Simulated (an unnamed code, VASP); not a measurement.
# Two plane-wave programs on Mg2Be

```
CELL_PARAMETERS angstrom
6.57640 0.00000 0.00000
0.00000 6.57640 0.00000
0.00000 0.00000 2.86235
ATOMIC_POSITIONS crystal
Mg 0.27094 0.27094 0.00000
Mg 0.22906 0.77094 0.50000
Mg 0.72906 0.72906 0.00000
Mg 0.77094 0.22906 0.50000
Be 0.00000 0.00000 0.00000
Be 0.50000 0.50000 0.50000
```

Alike in both runs: functional PBE; k mesh 4 × 4 × 6; occupations gaussian, width 0.1 eV; no spin polarisation.

The unnamed code relaxed the structure, and its values are those at the end. VASP's run is a single point on that final structure, the one shown.

```csv
,VASP,unnamed code
version,VASP 6.6.1,unnamed code
potentials or method,"VASP PAW PBE potentials, release 64 (Mg, Be)","scalar-relativistic, plane waves, PAW"
plane-wave cutoff (eV),520,420
valence electrons in the cell,12,44
```

VASP gave:

| Item | Value |
| --- | --- |
| gap on the k mesh at the Fermi level (eV) | none |
| pressure (GPa) | -0.1 |
| rms of the force components (eV/Å) | 0.009 |

Q: Which values does the unnamed code return?

A: gap on the k mesh at the Fermi level (eV): none; pressure (GPa): 0.0; rms of the force components (eV/Å): 0.008.

A gap of «none» marks a metal or a gap that the smearing closes. VASP's potentials hold 12 valence electrons a cell and the unnamed code's 44, so a difference there can come from the potentials and not from the codes.

The k mesh is coarse, so the values compare programs but aren't converged.

Time and hardware:

- unnamed code: 46 s of wall time on 1 thread of an Arm Neoverse V2, started by `dft run input.yaml --threads 1 --pin off --max-ram 2560MiB --backend cpu --events-out ev --progress --plain --runs-dir out`.

Each time is that of a single run on a host shared with other jobs, which can slow it. The unnamed code's time covers its whole relaxation, of 13 steps. The unnamed code was a development build. These times show the scale of the cost.
